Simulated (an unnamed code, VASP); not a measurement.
Al16AsN15 in VASP and in the unnamed code

Contents of INCAR:

```
PREC = Accurate
ENCUT = 520
EDIFF = 1E-6
ISMEAR = -1
SIGMA = 0.01
LREAL = Auto
LASPH = True
NELM = 120
ALGO = Normal
ISIF = 2
LWAVE = False
LCHARG = False
GGA = PE
NBANDS = 86
GGA_COMPAT = False
```

Contents of KPOINTS:

```
regular mesh
0
Gamma
  1 1 1
```

Contents of POSCAR:

```
Al16AsN15
1.0
    6.2604124029      0.0000000578      0.0000000000
   -3.1302062515      5.4216761502      0.0000000000
    0.0000000000      0.0000000000     10.0361163407
Al N As
16 15 1
Direct
    0.3352862373      0.1642128565      0.2502358643
    0.1666743224      0.3326133275      0.4989829578
    0.3303383199      0.1686375956      0.7552748756
    0.1664141078      0.3329081825      1.0059125562
    0.3352419844      0.6698090243      0.2505163486
    0.2010443549      0.8510707878      0.5140761305
    0.3304465741      0.6599363714      0.7548958788
    0.1736669047      0.8363423310      0.9933169569
    0.8295086314      0.1641882638      0.2504246637
    0.6482650180      0.2980711269      0.5141626934
    0.8392897422      0.1687378010      0.7549980080
    0.6628255685      0.3256030096      0.9932943674
    0.8335602547      0.6658769621      0.2036757743
    0.6482396004      0.8510618672      0.5142802804
    0.8330951361      0.6660798522      0.7485006262
    0.6624920899      0.8367303258      0.9936946301
    0.3328447050      0.1664764434      0.4412051257
    0.1677311463      0.3317109593      0.1947577918
    0.3289222190      0.1701356950      0.9403297558
    0.1677501956      0.3311968837      0.6892690674
    0.3322597739      0.6696622307      0.4420175090
    0.1790098871      0.8369958716      0.1789153329
    0.3285115173      0.6607885656      0.9398824373
    0.1747883124      0.8351300760      0.7005545582
    0.8295841443      0.1668149906      0.4419386174
    0.6625592493      0.3205717169      0.1788721051
    0.8383159835      0.1705566783      0.9399752880
    0.6638687060      0.3241368216      0.7006318467
    0.6623323409      0.8367975714      0.1797378112
    0.8314801976      0.6676421006      0.9417207040
    0.6643868880      0.8348274518      0.7001783264
    0.8317466485      0.6671726119      0.4270991601
```

Input for the unnamed code:

```yaml
crystal:
  checkpoint: "../q0.relax.run"
  host: checkpoint
basis:
  ecutwfc: 420
  xc_grid: 2
hamiltonian:
  xc: pbe
kpoints:
  mp_grid: { grid: [1, 1, 1] }
scf:
  occupations: { method: fermi_dirac, width: 0.01 }
  max_iter: 80
output:
  forces: true
  eigenvalues: true
  charged_corrections:
    epsilon: [4.48, 4.48, 4.7]
    static_epsilon: [8.29, 8.29, 9.84]
    defect_position: [0.833333, 0.666667, 0.440383]
checkpoint:
  read: "../q0.relax.run"
  write: "../q0.s2.run"
  compress: false
  write_wavefunctions: false
  write_every: 100000
```

Alike in both runs: task single point; functional PBE; k mesh 1 × 1 × 1; occupations fermi-dirac, width 0.01 eV; no spin polarisation.

```csv
,VASP,unnamed code
version,VASP 6.6.1,unnamed code
potentials or method,"VASP PAW PBE potentials, release 64 (Al, N, As)",plane-wave PAW DFT
plane-wave cutoff (eV),520,420
valence electrons in the cell,128,138
```

The unnamed code gave:

| Property | Result |
| --- | --- |
| gap on the k mesh at the Fermi level (eV) | 1.90 |
| rms of the force components (eV/Å) | 0.315 |

Task: What did VASP give for the same quantities?

Result: gap on the k mesh at the Fermi level (eV): 1.89; rms of the force components (eV/Å): 0.316.

VASP's potentials hold 128 valence electrons a cell and the unnamed code's 138, so a difference there can come from the potentials and not from the codes.

The k mesh is coarse, so the values compare programs but aren't converged.

Cost of the runs:

- unnamed code: 16 s of wall time on 1 NVIDIA H100 GPU, with 2 threads of an AMD EPYC 7R13 (Zen 3).

Each run was timed once on a host shared with other jobs, which can slow it. A run may also have computed things that aren't shown. The unnamed code was a development build. These times show the scale of the cost.
